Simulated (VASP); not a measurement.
A run of VASP 6.6.1:

File INCAR:

```
PREC     = Accurate       # precision mode
ENCUT    = 600            # plane-wave cutoff, eV
EDIFF    = 1E-6           # SCF threshold, eV
ISMEAR   = 0              # smearing method
SIGMA    = 0.02           # smearing width, eV
LREAL    = False          # projectors in reciprocal space
LASPH    = True           # aspherical terms in the spheres
NELM     = 100            # most SCF steps
ALGO     = Normal         # electronic algorithm
ISIF     = 4              # what is computed and relaxed
LWAVE    = False          # write WAVECAR
LCHARG   = False          # write CHGCAR
IBRION   = 2              # ionic algorithm
NSW      = 50             # ionic steps
EDIFFG   = -0.01          # ionic threshold
```

File KPOINTS:

```
Automatic mesh
0
Gamma
  6 6 6
```

File POSCAR:

```
SiO2
1.0
    0.0000000000      4.8638948306      7.5466020595
    2.4265797061      0.0000000000      7.5466020595
    2.4265797061      4.8638948306      0.0000000000
Si O
4 8
Direct
    0.5638197921      0.5638197921      0.9361802079
    0.3138197921      0.3138197921      0.6861802079
    0.6861802079      0.6861802079      0.3138197921
    0.9361802079      0.9361802079      0.5638197921
    0.6250000000      0.1250000000      0.6250000000
    0.6250000000      0.6250000000      0.1250000000
    0.6250000000      0.6250000000      0.6250000000
    0.1250000000      0.6250000000      0.6250000000
    0.1927611975      0.8072388025      0.1927611975
    0.8072388025      0.1927611975      0.8072388025
    0.4427611975      0.0572388025      0.4427611975
    0.0572388025      0.4427611975      0.0572388025
```

Potentials or basis: VASP PAW LDA potentials, release 64 (Si, O).

Command:

```sh
$ cat potpaw_LDA.64/Si/POTCAR potpaw_LDA.64/O/POTCAR > POTCAR
$ mpirun -np 1 vasp_std > vasp.out
```

Hardware: 1 thread of Intel(R) Xeon(R) 6975P-C (Granite Rapids) (shared host).

Problem. How long does it take, and how much memory?

Solution. Wall time 19 min on 1 thread of Intel(R) Xeon(R) 6975P-C (Granite Rapids), with other jobs on the host, peak memory 0.54 GiB. Counts: scf iterations 44, k points 46, ion steps 5.
